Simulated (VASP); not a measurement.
Here is a VASP 6.6.1 calculation.

File INCAR:

```
PREC     = Accurate       # precision mode
ENCUT    = 520            # plane-wave cutoff, eV
EDIFF    = 1E-6           # SCF threshold, eV
ISMEAR   = -1             # smearing method
SIGMA    = 0.02           # smearing width, eV
LREAL    = Auto         
LASPH    = T              # aspherical terms in the spheres
NELM     = 60             # most SCF steps
ALGO     = Normal         # electronic algorithm
ISIF     = 2              # what is computed and relaxed
LWAVE    = F              # write WAVECAR
LCHARG   = F              # write CHGCAR
GGA      = PE             # functional
IVDW     = 12             # dispersion correction
NBANDS   = 56             # bands
```

KPOINTS

```
Automatic mesh
0
Gamma
  1 1 1
```

POSCAR

```
HF
1.0
    6.7386640000      0.0000000000      0.0000000000
    0.0000000000      6.7386640000      0.0000000000
    0.0000000000      0.0000000000      6.7386640000
F H
10 10
Direct
    0.6135785966      0.4507570047      0.6126140137
    0.8491890974      0.0651761239      0.6592701461
    0.3445935277      0.9152852850      0.9841119842
    0.2859172085      0.2427038950      0.0687525005
    0.3898844044      0.7936736421      0.5529582718
    0.8261875054      0.4770530182      1.2322175434
    0.1053769709      0.7961963974      0.3215177370
    0.1077661685      0.6147212563      0.9091861532
    0.2639989173      0.3578157332      0.3915612946
    0.7368374503      0.7657007383      0.4576426425
    0.4892364421      0.4070539798      0.5680502842
    0.8163042407     -0.0620894587      0.6004009103
    0.2486546295      0.8278198765      0.9671650048
    0.2259646719      0.3214435384     -0.0186387094
    0.2898794182      0.7348637653      0.4433074568
    0.7627921499      0.3673131647      1.2861006277
   -0.0267115262      0.7326081253      0.3253760686
   -0.0087851242      0.6839783079      0.9077466988
    0.2890780724      0.3021815600      0.2576178305
    0.6110113221      0.8057383481      0.4879899042
```

Potentials or basis: VASP PAW PBE potentials, release 64 (F, H).

Run with:

```sh
$ cat potpaw_PBE.64/F/POTCAR potpaw_PBE.64/H/POTCAR > POTCAR
$ mpirun -np 1 vasp_gam > vasp.out
```

Task: Predict the dispersion energy per atom.

Result: -0.021 eV.

Task: What does it give for the pressure?

Result: 2.1 GPa.

Forces in eV/Å, atoms in the order of the input:
```
F    0.338 -0.304  0.296
F   -0.036 -0.600 -0.012
F    3.324  2.376  0.482
F    1.760 -1.998  1.528
F   -1.802 -1.139 -2.075
F    0.509  0.444 -0.769
F   -1.351 -0.710 -0.288
F    1.480 -0.840 -0.028
F    0.472  0.151  0.465
F    3.392 -0.097 -0.592
H   -0.657 -0.192 -0.308
H    0.328  0.744  0.113
H   -2.767 -2.976 -0.622
H   -1.809  2.376 -2.473
H    1.575  1.532  2.146
H   -0.275 -0.483  0.602
H    1.278  0.382  0.194
H   -1.791  0.616 -0.102
H   -0.395  0.436  0.866
H   -3.574  0.281  0.577
```

Caveat: the k points lie up to 0.93 Å⁻¹ apart, too coarse for converged energies, forces and pressures.

Time and hardware: the PBE+D3(BJ) single point behind this (20 atoms in its input) took 30 s (wall time) on one MPI rank of Intel Xeon Platinum 8259CL (Skylake/Cascade Lake). The host was shared, so the time is rough.
